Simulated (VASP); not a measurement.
## PtS2: single point with r2SCAN

The system is PtS2, a sheet with vacuum.

```
S Pt
1.0
     3.53827    0.00000    0.00000
    -1.76914    3.06423    0.00000
     0.00000    0.00000   28.72000
S Pt
2 1
Direct
  0.33333 0.66667 0.24340
  0.66667 0.33333 0.32972
  0.00000 0.00000 0.28656
```

```yaml
Program: VASP 6.6.1
Task: single point
Functional: r2SCAN
Potentials_or_basis: VASP PAW PBE potentials, release 64 (S, Pt)
Cutoff: 440 eV
k_mesh: 12 × 12 × 1
Occupations: gaussian, width 0.03 eV
Spin: no spin polarisation
Dipole_correction: yes
Further_INCAR_settings: ALGO = Normal; EDIFF = 1e-06; NBANDS = 18
```

```yaml
Largest_force: 0.007 eV/Å
Band_gap_on_the_k_mesh: 2.05 eV (least direct gap 2.21 eV)
```

Forces in eV/Å, atoms in the order of the input:
```
S    0.000  0.000  0.007
S    0.000  0.000 -0.007
Pt   0.000  0.000  0.000
```

Levels at points of the mesh, in eV from the valence-band top:
| k point | band 8 | band 9 | band 10 | band 11 | band 12 | band 13 | band 14 | band 15 |
| --- | --- | --- | --- | --- | --- | --- | --- | --- |
| (0.00, 0.00, 0.00) | -0.84 | -0.68 | -0.22 | -0.22 | 3.49 | 3.49 | 6.23 | 6.45 |
| (0.50, 0.00, 0.00) | -2.22 | -2.01 | -1.75 | -1.45 | 3.14 | 3.26 | 6.00 | 7.38 |

Run time: 6.8 min on 1 thread of Intel(R) Xeon(R) Processor (Emerald Rapids), on a shared host, peak memory 0.42 GiB.

Caveat: the PAW data sets were made with another functional, which shifts forces and pressure a little; spin-orbit coupling is left out, which moves the levels of the heavy elements.
